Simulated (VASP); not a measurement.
Crystal: Ga2SbP3.

```
CELL_PARAMETERS angstrom
2.56190 -5.76365 -0.00295
2.61976 5.78961 -0.05372
-0.08535 -0.03431 7.88415
ATOMIC_POSITIONS crystal
Ga 0.63068 0.35295 0.24570
Ga 0.35673 0.64174 0.25288
Ga 0.64849 0.36435 0.74383
Ga 0.36126 0.63599 0.75066
Sb 0.01327 0.00987 0.00039
Sb 0.00664 0.00938 0.50060
P 0.16853 0.85068 0.25198
P 0.83655 0.14737 0.24447
P 0.49932 0.50024 0.00305
P 0.14829 0.84400 0.75296
P 0.83480 0.14670 0.74956
P 0.49874 0.48858 0.50268
```

```yaml
Program: VASP 6.6.1
Task: relaxation of cell and atoms
Functional: PBEsol
Potentials_or_basis: VASP PAW PBE potentials, release 64 (Ga_d, Sb, P)
Cutoff: 600 eV
k_mesh: 4 × 4 × 2
Occupations: fermi-dirac, width 0.05 eV
Spin: no spin polarisation
```

At the start: pressure 2.6 GPa; volume 19.66 Å³/atom.

Problem. How do energy, volume and symmetry change on relaxing?

Solution. Over 25 steps the energy falls by 18.7 meV/atom and the volume is 20.19 Å³/atom (+2.7 %); space group P1 (No. 1, to 0.1 Å) before, Cmmm (No. 65, to 0.1 Å).

Step by step:
```tsv
step	energy change (eV)	largest force (eV/Å)	pressure (GPa)	volume (Å³)
1	0.0000	0.9947	2.57	235.95
2	-0.1634	0.2280	-1.53	246.84
3	-0.1713	0.2999	-0.87	244.77
4	-0.2036	0.1699	-0.05	242.25
5	-0.2069	0.1478	0.34	241.12
6	-0.2163	0.1031	0.09	241.93
7	-0.2181	0.0937	-0.08	242.47
8	-0.2219	0.0524	-0.01	242.35
9	-0.2230	0.0395	0.03	242.25
10	-0.2231	0.0421	0.02	242.23
11	-0.2239	0.0253	-0.02	242.35
12	-0.2239	0.0242	-0.03	242.38
13	-0.2242	0.0178	0.04	242.20
14	-0.2242	0.0185	0.05	242.16
15	-0.2243	0.0143	-0.06	242.41
16	-0.2243	0.0160	-0.03	242.39
17	-0.2243	0.0148	-0.06	242.40
18	-0.2244	0.0131	-0.02	242.35
19	-0.2244	0.0144	-0.03	242.34
20	-0.2245	0.0173	-0.01	242.31
21	-0.2245	0.0116	0.02	242.23
22	-0.2245	0.0107	0.02	242.21
23	-0.2245	0.0126	0.03	242.17
24	-0.2246	0.0108	-0.02	242.26
25	-0.2246	0.0082	-0.03	242.28
```

Final structure:
```
Ga Sb P
1.0
     2.63334   -5.79938    0.00224
     2.63567    5.79987   -0.00179
    -0.00096   -0.00281    7.92843
Ga Sb P
4 2 6
Cartesian
  2.6258 -1.6169 1.9826
  2.6333 1.6050 1.9802
  2.6628 -1.6184 5.9430
  2.6441 1.6034 5.9482
  2.6346 5.7866 7.9260
  0.0000 -0.0019 3.9636
  2.6279 4.0133 1.9808
  2.6295 -4.0257 1.9825
  2.6281 -0.0103 7.9277
  2.6250 4.0120 5.9402
  2.6209 -4.0262 5.9514
  2.6290 -0.0046 3.9637
```

Caveat: the k points lie up to 0.40 Å⁻¹ apart in the final cell, too coarse for converged energies and pressures of a metal; the PAW data sets were made with another functional, which shifts forces and pressure a little.

Cost: the PBEsol cell relaxation behind this (12 atoms in its input) needed 2.4 h on one MPI rank of virtual AMD Turin. The command was `mpirun -np 1 vasp_std > vasp.out`. The host was shared, so the time is rough.
